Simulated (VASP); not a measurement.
The system is Bi2Se3.

```
CELL_PARAMETERS angstrom
2.02921 1.17157 9.35048
-2.02921 1.17157 9.35048
0.00000 -2.34313 9.35048
ATOMIC_POSITIONS crystal
Bi 0.59920 0.59920 0.59920
Bi 0.40080 0.40080 0.40080
Se 0.78830 0.78830 0.78830
Se 0.21170 0.21170 0.21170
Se 0.00000 0.00000 0.00000
```

Base run:

* Program: VASP 6.6.1
* Functional: PBE exchange alone
* Potentials or basis: VASP PAW PBE potentials, release 64 (Bi_d, Se)
* Cutoff: 520 eV
* k mesh: 8 × 8 × 8
* Occupations: fermi-dirac, width 0.05 eV
* Spin: no spin polarisation

Its results: band gap on the k mesh 0.25 eV; pressure 18.0 GPa; largest force 1.177 eV/Å.

The run is repeated on the same cell with these changes: functional from PBE exchange alone to RPBE; further incar settings from ALGO = Normal; EDIFF = 1e-06; NBANDS = 32 to ALGO = Normal; EDIFF = 1e-07; NBANDS = 32. What comes out?

Band gap on the k mesh 0.23 eV; pressure 9.2 GPa; largest force 0.704 eV/Å.

Caveats: the cell stands under pressure; spin-orbit coupling is left out, which moves the levels of the heavy elements; forces of over 1 eV/Å act on the atoms, so gaps and moduli don't describe the material at rest (at least some runs); the PAW data sets were made with another functional, which shifts forces and pressure a little (at least some runs).

A k mesh can miss the band edges.

Of two timed runs behind this (inputs of 5 atoms), the shorter needed 24 min of wall time and the longer 27 min, on one MPI rank of Intel Xeon Platinum 8259CL (Skylake/Cascade Lake). For example: RPBE single point, 24 min. Launch command: `mpirun -np 1 vasp_std > vasp.out`. The hosts were shared with other jobs.
